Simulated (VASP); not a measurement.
# Cs2Th6F25 (P6/mmm) in VASP: electric field gradients with PBE

Aim: the electric field gradients of Cs2Th6F25 with PBE.

Everything below comes from runs of VASP 6.6.1. Logs are shortened: lines on timing, memory, paths and dates and some standing lists are left out, and cuts for length are marked.

## Step 1: The cell of the first run

Symmetry: P6/mmm, No. 191, hexagonal system. Conventional cell: a = 8.261 Å, b = 8.261 Å, c = 8.652 Å, α = 90.00°, β = 90.00°, γ = 120.00°. Within 3.8 Å of Cs (site symmetry 6/mmm) lie 18 F at 2.89 to 3.71 Å. Within 4.4 Å of Cs (site symmetry 6/mmm) lie 18 F at 3.13 to 4.13 Å and 2 Cs at 4.33 Å. Th (site symmetry 2mm) has 9 F at 2.30 to 2.48 Å within 3.0 Å. Within 3.1 Å of F (site symmetry m2m) lie 2 Th at 2.37 Å and 11 F at 2.47 to 3.00 Å and 1 Cs at 2.89 Å. Within 3.3 Å of F (site symmetry 3m) lie 3 Th at 2.48 Å and 10 F at 2.50 to 3.00 Å. F (site symmetry m) has 2 Th at 2.35 Å and 7 F at 2.50 to 3.00 Å and 1 Cs at 3.13 Å within 3.2 Å. F (site symmetry mmm) has 2 Th at 2.30 Å and 8 F at 2.84 Å within 3.0 Å.

## Step 2: Electric field gradients, PBE

Input file INCAR:

```
SYSTEM = Cs2Th6F25
PREC     = Accurate       ! precision mode
ENCUT    = 520            ! plane-wave cutoff, eV
EDIFF    = 1E-8           ! SCF threshold, eV
ISMEAR   = -1             ! smearing method
SIGMA    = 0.05           ! smearing width, eV
LREAL    = Auto         
LASPH    = .TRUE.         ! aspherical terms in the spheres
NELM     = 100            ! most SCF steps
ALGO     = Normal         ! electronic algorithm
ISIF     = 2              ! what is computed and relaxed
LWAVE    = .FALSE.        ! write WAVECAR
LCHARG   = .FALSE.        ! write CHGCAR
GGA      = PE             ! functional
LEFG     = .TRUE.       
NBANDS   = 154            ! bands
LUSENCCL = .FALSE.
```

Input file KPOINTS:

```
Automatic mesh
0
G
  5 5 4
  0 0 0
```

Input file POSCAR:

```
Cs2Th6F25
1.0
    8.2607000000      0.0000000000      0.0000000000
   -4.1303500000      7.1539760530      0.0000000000
    0.0000000000      0.0000000000      8.6519000000
Cs Th F
2 6 25
Direct
    0.0000000000      0.0000000000      0.5000000000
    0.0000000000      0.0000000000      0.0000000000
    0.5000000000      0.5000000000      0.2659200000
    0.0000000000      0.5000000000      0.2659200000
    0.5000000000      0.0000000000      0.2659200000
    0.5000000000      0.5000000000      0.7340800000
    0.5000000000      0.0000000000      0.7340800000
    0.0000000000      0.5000000000      0.7340800000
    0.3503000000      0.3503000000      0.5000000000
    0.0000000000      0.3503000000      0.5000000000
    0.6497000000      0.0000000000      0.5000000000
    0.6497000000      0.6497000000      0.5000000000
    0.0000000000      0.6497000000      0.5000000000
    0.3503000000      0.0000000000      0.5000000000
    0.3333333333      0.6666666667      0.3450000000
    0.6666666667      0.3333333333      0.3450000000
    0.3333333333      0.6666666667      0.6550000000
    0.6666666667      0.3333333333      0.6550000000
    0.6330000000      0.8165000000      0.1970000000
    0.8165000000      0.6330000000      0.1970000000
    0.1835000000      0.8165000000      0.1970000000
    0.3670000000      0.1835000000      0.1970000000
    0.1835000000      0.3670000000      0.1970000000
    0.8165000000      0.1835000000      0.1970000000
    0.1835000000      0.3670000000      0.8030000000
    0.3670000000      0.1835000000      0.8030000000
    0.1835000000      0.8165000000      0.8030000000
    0.8165000000      0.6330000000      0.8030000000
    0.6330000000      0.8165000000      0.8030000000
    0.8165000000      0.1835000000      0.8030000000
    0.5000000000      0.5000000000      0.0000000000
    0.0000000000      0.5000000000      0.0000000000
    0.5000000000      0.0000000000      0.0000000000
```

Potentials or basis: VASP PAW PBE potentials, release 64 (Cs_sv, Th, F).

Launch:

```
cat potpaw_PBE.64/Cs_sv/POTCAR potpaw_PBE.64/Th/POTCAR potpaw_PBE.64/F/POTCAR > POTCAR
mpirun -np 1 vasp_std > vasp.out
```

OUTCAR:

```text
SYSTEM = Cs2Th6F25
   PREC = Accurate
   ENCUT = 520
   EDIFF = 1E-8
   ISMEAR = -1
   LREAL = Auto
   LASPH = .TRUE.
   NELM = 100
   ISIF = 2
   GGA = PE

 ion  position               nearest neighbor table
   1  0.000  0.000  0.500-
   2  0.000  0.000  0.000-
   3  0.500  0.500  0.266-  31 2.30  22 2.35  19 2.35  23 2.35  20 2.35  12 2.37   9 2.37  16 2.48
                            15 2.48
   4  0.000  0.500  0.266-  32 2.30  24 2.35  21 2.35  20 2.35  23 2.35  13 2.37  10 2.37  16 2.48
                            15 2.48
   5  0.500  0.000  0.266-  33 2.30  24 2.35  21 2.35  19 2.35  22 2.35  14 2.37  11 2.37  16 2.48
                            15 2.48
   6  0.500  0.500  0.734-  31 2.30  29 2.35  26 2.35  25 2.35  28 2.35  12 2.37   9 2.37  18 2.48
                            17 2.48
   7  0.500  0.000  0.734-  33 2.30  30 2.35  27 2.35  26 2.35  29 2.35  14 2.37  11 2.37  18 2.48
                            17 2.48
   8  0.000  0.500  0.734-  32 2.30  30 2.35  27 2.35  25 2.35  28 2.35  13 2.37  10 2.37  18 2.48
                            17 2.48
   9  0.350  0.350  0.500-   3 2.37   6 2.37
  10  0.000  0.350  0.500-   4 2.37   8 2.37
  11  0.650  0.000  0.500-   5 2.37   7 2.37
  12  0.650  0.650  0.500-   3 2.37   6 2.37
  13  0.000  0.650  0.500-   4 2.37   8 2.37
[... 6 lines left out ...]
  20  0.816  0.633  0.197-   3 2.35   4 2.35
  21  0.184  0.816  0.197-   4 2.35   5 2.35
  22  0.367  0.184  0.197-   3 2.35   5 2.35
  23  0.184  0.367  0.197-   3 2.35   4 2.35
  24  0.816  0.184  0.197-   4 2.35   5 2.35
  25  0.184  0.367  0.803-   6 2.35   8 2.35
  26  0.367  0.184  0.803-   6 2.35   7 2.35
  27  0.184  0.816  0.803-   8 2.35   7 2.35
  28  0.816  0.633  0.803-   6 2.35   8 2.35
  29  0.633  0.816  0.803-   6 2.35   7 2.35
  30  0.816  0.184  0.803-   8 2.35   7 2.35
  31  0.500  0.500  0.000-   3 2.30   6 2.30
  32  0.000  0.500  0.000-   4 2.30   8 2.30
  33  0.500  0.000  0.000-   5 2.30   7 2.30

  LATTYP: Found a hexagonal cell.
 ALAT       =     8.2607000000
 C/A-ratio  =     1.0473567615

  Lattice vectors:

 A1 = (   8.2607000000,   0.0000000000,   0.0000000000)
 A2 = (  -4.1303500000,   7.1539760530,   0.0000000000)
 A3 = (   0.0000000000,   0.0000000000,   8.6519000000)

Analysis of symmetry for initial positions (statically):
=====================================================================
 Subroutine PRICEL returns:
 Original cell was already a primitive cell.

 Routine SETGRP: Setting up the symmetry group for a
 hexagonal supercell.

 Subroutine GETGRP returns: Found 24 space group operations
 (whereof 24 operations were pure point group operations)
 out of a pool of 24 trial point group operations.

The static configuration has the point symmetry D_6h.

Analysis of symmetry for dynamics (positions and initial velocities):
=====================================================================
 Subroutine PRICEL returns:
 Original cell was already a primitive cell.

 Routine SETGRP: Setting up the symmetry group for a
 hexagonal supercell.

 Subroutine GETGRP returns: Found 24 space group operations
 (whereof 24 operations were pure point group operations)
 out of a pool of 24 trial point group operations.

The dynamic configuration has the point symmetry D_6h.

 Subroutine INISYM returns: Found 24 space group operations
 (whereof 24 operations are pure point group operations),
 and found     1 'primitive' translations

----------------------------------------------------------------------------------------

                                     Primitive cell

  volume of cell :     511.3000

  direct lattice vectors                    reciprocal lattice vectors
     8.260700000  0.000000000  0.000000000     0.121055116  0.069891204 -0.000000000
    -4.130350000  7.153976053  0.000000000     0.000000000  0.139782408  0.000000000
     0.000000000  0.000000000  8.651900000     0.000000000 -0.000000000  0.115581549

  length of vectors
[... 133 lines left out ...]
   NELM   =    100;   NELMIN=  2; NELMDL= -5     # of ELM steps
   EDIFF  = 0.1E-07   stopping-criterion for ELM
   LREAL  =      T    real-space projection
   EDIFFG = 0.1E-06   stopping-criterion for IOM
   NSW    =      0    number of steps for IOM
   IBRION =     -1    ionic relax: 0-MD 1-quasi-New 2-CG
   NFREE  =      0    steps in history (QN), initial steepest desc. (CG)
   ISIF   =      2    stress and relaxation
   ISYM   =      2    0-nonsym 1-usesym 2-fastsym
   POTIM  = 0.5000    time-step for ionic-motion
   TEBEG  =    0.0;   TEEND  =   0.0 temperature during run
   PSTRESS=    0.0 pullay stress
   NELECT =     265.0000    total number of electrons
   NUPDOWN=      -1.0000    fix difference up-down
   EMIN   =  10.00;   EMAX   =-10.00  energy-range for DOS
   EFERMI =   0.00;   METHOD = LEGACY
   ISMEAR =    -1;   SIGMA  =   0.05  broadening in eV -4-tet -1-fermi 0-gaus
   EFERMI_NEDOS =   21; number of points for ismear=-14 and -15
   IALGO  =     38    algorithm
   IMIX   =      4    mixing-type and parameters
     AMIX     =   0.40;   BMIX     =  1.00
     AMIX_MAG =   1.60;   BMIX_MAG =  1.00
  volume/ion in A,a.u.               =      15.49       104.56
  Fermi-wavevector in a.u.,A,eV,Ry     =   1.315017  2.485023 23.528159  1.729271
  Thomas-Fermi vector in A             =   2.445230
   LORBIT       =      0    0 simple, 1 ext, 2 COOP (PROOUT), +10 PAW based schemes
   GGA     = PE    functional components
   LHFCALC =     F    Hartree Fock is set to
   AEXX    =    0.0000 exact exchange contribution
   IVDW    =     0    specifies the selected vdW correction
   LEPSILON=     F    determine dielectric tensor
   LRPA    =     F    only Hartree local field effects (RPA)
 non-spin polarized calculation
  energy-cutoff  :      520.00
  volume of cell :      511.30
 maximum number of plane-waves:     13844
 NGX is ok and might be reduce to    64
   NGX = 31   NGY = 31   NGZ = 33

 number of electron     264.9999899 magnetization

 Free energy of the ion-electron system (eV)
  ---------------------------------------------------
  ext. energy  EPLUGINS =         0.00000000
  ---------------------------------------------------
  free energy    TOTEN  =      -221.58166663 eV

  energy without entropy =     -221.46636535  energy(sigma->0) =     -221.52401599

 E-fermi :   6.6049     XC(G=0):  -9.7306

 val. band max:        6.5816145590   @ k =   0.2000   0.2000   0.0000
 cond. band min:       6.6071712314   @ k =   0.4000   0.0000   0.0000
 fundamental gap:      0.0255566724
 Fermi energy:         6.6048794794

 k-point     1 :       0.0000    0.0000    0.0000
  band No.  band energies     occupation
      1     -35.4713      2.00000
      2     -35.4428      2.00000
      3     -35.4229      2.00000
      4     -35.4229      2.00000
      5     -35.3947      2.00000
      6     -35.3947      2.00000
[... 2194 lines left out ...]
    143       6.9384      0.00253
    144       6.9704      0.00134
 [bands above 144 left out]

------------------------ aborting loop because EDIFF is reached ----------------------------------------

  FORCE on cell =-STRESS in cart. coord.  units (eV):
  Direction    XX          YY          ZZ          XY          YZ          ZX
  --------------------------------------------------------------------------------------
  -------------------------------------------------------------------------------------
  Total       20.5713566     20.5713566     14.9733135      0.0000000      0.0000000      0.0000000
  in kB       64.4610969     64.4610969     46.9194245      0.0000000      0.0000000      0.0000000
  external PRESSURE =      58.6138728 kB  Pullay stress =       0.0000000 kB

 VOLUME and BASIS-vectors are now :
 -----------------------------------------------------------------------------
  energy-cutoff  :      520.00
  volume of cell :      511.30
      direct lattice vectors                 reciprocal lattice vectors
     8.260700000  0.000000000  0.000000000     0.121055116  0.069891204 -0.000000000
    -4.130350000  7.153976053  0.000000000     0.000000000  0.139782408  0.000000000
     0.000000000  0.000000000  8.651900000     0.000000000 -0.000000000  0.115581549

 POSITION                                       TOTAL-FORCE (eV/Angst)
 -----------------------------------------------------------------------------------
      0.00000      0.00000      4.32595         0.000000     -0.000000      0.000000
      0.00000      0.00000      0.00000         0.000000     -0.000000      0.000000
      2.06517      3.57699      2.30071         0.000000     -0.000000      0.249097
     -2.06517      3.57699      2.30071         0.000000     -0.000000      0.249097
      4.13035      0.00000      2.30071         0.000000     -0.000000      0.249097
      2.06517      3.57699      6.35119         0.000000     -0.000000     -0.249097
[... 25 lines left out ...]
     -2.06517      3.57699      0.00000         0.000000     -0.000000      0.000000
      4.13035      0.00000      0.00000         0.000000     -0.000000      0.000000
 -----------------------------------------------------------------------------------
    total drift:                                0.000000      0.000000     -0.000000

  FREE ENERGIE OF THE ION-ELECTRON SYSTEM (eV)
  ---------------------------------------------------
  free  energy   TOTEN  =      -221.5816666295 eV

  energy  without entropy=     -221.4663653534  energy(sigma->0) =     -221.52401599

 Electric field gradients (V/A^2)
---------------------------------------------------------------------
 ion       V_xx      V_yy      V_zz      V_xy      V_xz      V_yz
---------------------------------------------------------------------
   1     -96.689   -96.690   193.378    -0.001    -0.000    -0.000
   2     -29.379   -29.379    58.758    -0.000     0.000     0.000
   3     112.144   -73.906   -38.237  -161.124     0.000    -0.000
   4     112.144   -73.906   -38.237   161.125    -0.000    -0.000
   5    -166.932   205.170   -38.237     0.001    -0.000    -0.000
   6     112.144   -73.906   -38.237  -161.124     0.000     0.000
[... 25 lines left out ...]
  32     -18.164   -29.928    48.092    10.190    -0.000    -0.000
  33     -35.812   -12.280    48.092     0.001     0.000     0.000
---------------------------------------------------------------------

 Electric field gradients after diagonalization (V/A^2)
 (convention: |V_zz| > |V_xx| > |V_yy|)
----------------------------------------------------------------------
 ion       V_xx      V_yy      V_zz     asymmetry (V_yy - V_xx)/ V_zz
----------------------------------------------------------------------
   1     -96.690   -96.689   193.378       0.000
   2     -29.379   -29.379    58.758       0.000
   3    -166.931   -38.237   205.169       0.627
   4    -166.932   -38.237   205.170       0.627
   5    -166.932   -38.237   205.170       0.627
   6    -166.931   -38.237   205.169       0.627
[... 25 lines left out ...]
  32     -35.812   -12.280    48.092       0.489
  33     -35.812   -12.280    48.092       0.489
----------------------------------------------------------------------

           NMR quadrupolar parameters

 Cq : quadrupolar parameter    Cq=e*Q*V_zz/h
 eta: asymmetry parameters     (V_yy - V_xx)/ V_zz
 Q  : nuclear electric quadrupole moment in mb (millibarn)
----------------------------------------------------------------------
 ion       Cq(MHz)       eta       Q (mb)
----------------------------------------------------------------------
   1       0.468       0.000       1.000
   2       0.142       0.000       1.000
   3       0.496       0.627       1.000
   4       0.496       0.627       1.000
   5       0.496       0.627       1.000
   6       0.496       0.627       1.000
[... 25 lines left out ...]
  32       0.116       0.489       1.000
  33       0.116       0.489       1.000
----------------------------------------------------------------------
```

It took 22 min on 1 × NVIDIA H100 80GB with 1 thread of AMD EPYC 7R13 (Zen 3), shared host; peak memory 2 GiB.

Results:

* Free energy: -221.5817 eV
* Pressure: 5.9 GPa
* Largest force: 0.249 eV/Å
* Band gap on the k mesh: zero (an odd number of electrons rules out a gap without spin polarisation)
* Largest electric field gradient by atom: Cs +193.4, +58.8; Th +205.2; F +36.5, -33.0, +30.7, +48.1 (each value once) V/Å²

Forces on the atoms (eV/Å):
```
Cs   0.000  0.000  0.000
Cs   0.000  0.000  0.000
Th   0.000  0.000  0.249
Th   0.000  0.000  0.249
Th   0.000  0.000  0.249
Th   0.000  0.000 -0.249
Th   0.000  0.000 -0.249
Th   0.000  0.000 -0.249
F   -0.098 -0.170  0.000
F    0.098 -0.170  0.000
F    0.197  0.000  0.000
F    0.098  0.170  0.000
F   -0.098  0.170  0.000
F   -0.197  0.000  0.000
F    0.000  0.000  0.186
F    0.000  0.000  0.186
F    0.000  0.000 -0.186
F    0.000  0.000 -0.186
F    0.094  0.054 -0.056
F    0.000  0.109 -0.056
F   -0.094  0.054 -0.056
F   -0.094 -0.054 -0.056
F    0.000 -0.109 -0.056
F    0.094 -0.054 -0.056
F    0.000 -0.109  0.056
F   -0.094 -0.054  0.056
F   -0.094  0.054  0.056
F    0.000  0.109  0.056
F    0.094  0.054  0.056
F    0.094 -0.054  0.056
F    0.000  0.000  0.000
F    0.000  0.000  0.000
F    0.000  0.000  0.000
```

Electric field gradients, principal values (V/Å²):
| atom | least | middle | greatest (by size) |
| --- | --- | --- | --- |
| 1 Cs | -96.689 | -96.690 | 193.378 |
| 2 Cs | -29.379 | -29.379 | 58.758 |
| 3 Th | -38.237 | -166.931 | 205.169 |
| 4 Th | -38.237 | -166.932 | 205.170 |
| 5 Th | -38.237 | -166.932 | 205.170 |
| 6 Th | -38.237 | -166.931 | 205.169 |
| 7 Th | -38.237 | -166.932 | 205.170 |
| 8 Th | -38.237 | -166.932 | 205.170 |
| 9 F | -14.559 | -21.984 | 36.543 |
| 10 F | -14.557 | -21.983 | 36.539 |
| 11 F | -14.557 | -21.983 | 36.539 |
| 12 F | -14.559 | -21.984 | 36.543 |
| 13 F | -14.557 | -21.983 | 36.539 |
| 14 F | -14.557 | -21.983 | 36.539 |
| 15 F | 16.490 | 16.495 | -32.985 |
| 16 F | 16.490 | 16.495 | -32.985 |
| 17 F | 16.490 | 16.495 | -32.985 |
| 18 F | 16.490 | 16.495 | -32.985 |
| 19 F | -12.578 | -18.167 | 30.745 |
| 20 F | -12.578 | -18.167 | 30.745 |
| 21 F | -12.576 | -18.165 | 30.741 |
| 22 F | -12.578 | -18.167 | 30.745 |
| 23 F | -12.578 | -18.167 | 30.745 |
| 24 F | -12.576 | -18.165 | 30.741 |
| 25 F | -12.578 | -18.167 | 30.745 |
| 26 F | -12.578 | -18.167 | 30.745 |
| 27 F | -12.576 | -18.165 | 30.741 |
| 28 F | -12.578 | -18.167 | 30.745 |
| 29 F | -12.578 | -18.167 | 30.745 |
| 30 F | -12.576 | -18.165 | 30.741 |
| 31 F | -12.284 | -35.806 | 48.090 |
| 32 F | -12.280 | -35.812 | 48.092 |
| 33 F | -12.280 | -35.812 | 48.092 |

Caveat: the cell stands under pressure; without QUAD_EFG the Cq values of the log hold for a quadrupole moment of 1 mb, not for the nuclei; spin-orbit coupling is left out, which moves the levels of the heavy elements; an odd number of electrons without spin polarisation forces a metal; a magnetic or distorted state may lie lower.

The gap in the log of VASP goes by the Fermi energy; the results here count the filled bands.